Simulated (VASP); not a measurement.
Here is a VASP 6.6.1 calculation.

Contents of INCAR:

```
PREC     = Accurate       # precision mode
ENCUT    = 600            # plane-wave cutoff, eV
EDIFF    = 1E-6           # SCF threshold, eV
ISMEAR   = 1              # smearing method
SIGMA    = 0.15           # smearing width, eV
LREAL    = F              # projectors in reciprocal space
LASPH    = T              # aspherical terms in the spheres
NELM     = 120            # most SCF steps
ALGO     = Normal         # electronic algorithm
ISIF     = 2              # what is computed and relaxed
LWAVE    = F              # write WAVECAR
LCHARG   = T              # write CHGCAR
GGA      = CA             # functional
LELF     = T              # ELF
LVHAR    = T            
NBANDS   = 16             # bands
GGA_COMPAT= F
```

KPOINTS

```
Automatic mesh
0
Gamma
  4 4 4
```

Contents of POSCAR:

```
Mg3Sc
1.0
    4.5131440000      0.0000000000      0.0000000000
    0.0000000000      4.5131440000      0.0000000000
    0.0000000000      0.0000000000      4.5131440000
Mg Sc
3 1
Direct
    0.5208347288      0.4876443019     -0.0234766796
    0.4873338854      0.0023951307      0.4961374153
   -0.0039121216      0.5042107427      0.4730777116
    0.0322351263      0.0073317615     -0.0074345509
```

Potentials or basis: VASP PAW LDA potentials, release 64 (Mg, Sc_sv).

Launch:

```bash
$ cat potpaw_LDA.64/Mg/POTCAR potpaw_LDA.64/Sc_sv/POTCAR > POTCAR
$ mpirun -np 1 vasp_std > vasp.out
```

Problem. What does it give for the largest force?

Solution. 0.621 eV/Å.

Problem. Estimate the band gap on the k mesh.

Solution. Zero (an odd number of electrons rules out a gap without spin polarisation).

Forces in eV/Å, atoms in the order of the input:
```
Mg  -0.062  0.232  0.134
Mg   0.418 -0.040 -0.144
Mg   0.210 -0.004  0.184
Sc  -0.565 -0.188 -0.174
```

Run time: the LDA single point behind this (4 atoms in its input) took 51 s of wall time on one MPI rank of Intel Xeon (Emerald Rapids). The host was shared with other jobs, which can slow a run.
